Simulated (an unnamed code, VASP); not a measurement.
**One calculation of Li2AlF5, two programs**

The input INCAR:

```
ALGO = Normal
EDIFF = 1E-7
ENCUT = 520
GGA = PE
ISIF = 2
ISMEAR = 0
LASPH = True
LCHARG = False
LREAL = Auto
LWAVE = False
NBANDS = 84
NELM = 100
PREC = Accurate
SIGMA = 0.02
```

File KPOINTS:

```
k-points
0
Gamma
  3 3 4
```

POSCAR

```
Li2AlF5
1.0
    6.2161750000      0.6276510000     -0.8821760000
    0.6419160000      7.8949830000     -0.0439770000
   -0.9029680000     -0.0709450000      5.8295980000
Al F Li
3 15 6
Direct
    0.5538918748      0.4671256723      0.4028751913
    0.0371705909      0.1248289684      0.8406287245
    0.6012910476      0.9189218681      0.9139100503
    0.7464133496      0.1060156192      0.8748188246
    0.6754033847      0.9854735563      0.2251949736
    0.8544327311      0.7578100174      0.9764130201
    0.4411117833      0.7764398050      0.9668912890
    0.5422399173      0.8990685227      0.6010553864
    0.7598083879      0.5929267121      0.3896056476
    0.4413638673      0.2812491000      0.4573767780
    0.0300538865      0.9217633029      0.6992144441
    0.0146294988      0.3193718425      0.0010366221
    0.6109019579      0.3622897413      0.1434435176
    0.3405577335      0.1134210924      0.8549574793
    0.3010791687      0.6025636718      0.2791964762
    0.1403881473      0.0162783633      0.1427876748
    0.6042193554      0.4968958316      0.7127983458
    0.9288873098      0.2354163562      0.5601526910
    0.1741379939      0.7724292519      0.0423099844
    0.4168426633      0.0621609606      0.3505352113
    0.8051006647      0.8115034913      0.4957135310
    0.8017628512      0.5279663854      0.0274282631
    0.8746893327      0.1644548036      0.2470400445
    0.4908357664      0.3082005014      0.8046300734
```

Input for the unnamed code:

```yaml
crystal:
  lattice:
    - [6.216175, 0.627651, -0.882176]
    - [0.641916, 7.894983, -0.043977]
    - [-0.902968, -0.070945, 5.829598]
  atoms:
    - { symbol: Al, position: [0.5538918748, 0.4671256723, 0.4028751913] }
    - { symbol: Al, position: [0.0371705909, 0.1248289684, 0.8406287245] }
    - { symbol: Al, position: [0.6012910476, 0.9189218681, 0.9139100503] }
    - { symbol: F, position: [0.7464133496, 0.1060156192, 0.8748188246] }
    - { symbol: F, position: [0.6754033847, 0.9854735563, 0.2251949736] }
    - { symbol: F, position: [0.8544327311, 0.7578100174, 0.9764130201] }
    - { symbol: F, position: [0.4411117833, 0.776439805, 0.966891289] }
    - { symbol: F, position: [0.5422399173, 0.8990685227, 0.6010553864] }
    - { symbol: F, position: [0.7598083879, 0.5929267121, 0.3896056476] }
    - { symbol: F, position: [0.4413638673, 0.2812491, 0.457376778] }
    - { symbol: F, position: [0.0300538865, 0.9217633029, 0.6992144441] }
    - { symbol: F, position: [0.0146294988, 0.3193718425, 0.0010366221] }
    - { symbol: F, position: [0.6109019579, 0.3622897413, 0.1434435176] }
    - { symbol: F, position: [0.3405577335, 0.1134210924, 0.8549574793] }
    - { symbol: F, position: [0.3010791687, 0.6025636718, 0.2791964762] }
    - { symbol: F, position: [0.1403881473, 0.0162783633, 0.1427876748] }
    - { symbol: F, position: [0.6042193554, 0.4968958316, 0.7127983458] }
    - { symbol: F, position: [0.9288873098, 0.2354163562, 0.560152691] }
    - { symbol: Li, position: [0.1741379939, 0.7724292519, 0.0423099844] }
    - { symbol: Li, position: [0.4168426633, 0.0621609606, 0.3505352113] }
    - { symbol: Li, position: [0.8051006647, 0.8115034913, 0.495713531] }
    - { symbol: Li, position: [0.8017628512, 0.5279663854, 0.0274282631] }
    - { symbol: Li, position: [0.8746893327, 0.1644548036, 0.2470400445] }
    - { symbol: Li, position: [0.4908357664, 0.3082005014, 0.8046300734] }
basis:
  ecutwfc: 420
kpoints:
  mp_grid: { grid: [3, 3, 4] }
hamiltonian:
  xc: pbe
scf:
  occupations: { method: gaussian, width: 0.02 }
  n_extra_bands: 12
output:
  forces: true
  stress: true
  eigenvalues: true
  populations: true
  dos:
    method: { smearing: { sigma: 0.1, scheme: gaussian } }
    projected: true
    de: 0.02
  write_density: true
  write_potential: true
  elf: true
  volumetric_format: npy
```

Alike in both runs: task single point; functional PBE; k mesh 3 × 3 × 4; occupations gaussian, width 0.02 eV; no spin polarisation.

|  | VASP | unnamed code |
| --- | --- | --- |
| version | VASP 6.6.1 | unnamed code |
| potentials or method | VASP PAW PBE potentials, release 64 (Al, F, Li_sv) | scalar-relativistic, plane waves, PAW |
| plane-wave cutoff (eV) | 520 | 420 |
| valence electrons in the cell | 132 | 132 |

VASP gave:

```
gap on the k mesh at the Fermi level (eV) : 7.12
least direct gap on the mesh (eV)         : 7.17
rms of the force components (eV/Å)        : 0.016
```

Problem. What did the unnamed code give for the same quantities?

Solution. gap on the k mesh at the Fermi level (eV): 7.13; least direct gap on the mesh (eV): 7.19; rms of the force components (eV/Å): 0.005.

Atom by atom the forces differ by 0.016 eV/Å (rms over components).

Noted on VASP's run: the cutoff is under 1.25 times that of the potentials, so the pressure is a little rough.

Time and hardware:

- unnamed code: 41 s of wall time on 2 threads of an Arm Neoverse V1, started by `dft run input.yaml --threads 2 --pin off --max-ram 5120MiB --backend cpu --events-out ev --progress --plain --runs-dir out`.

Each run was timed once on a host shared with other jobs, which can slow it. A run may also have computed things that aren't shown. The unnamed code was a development build.
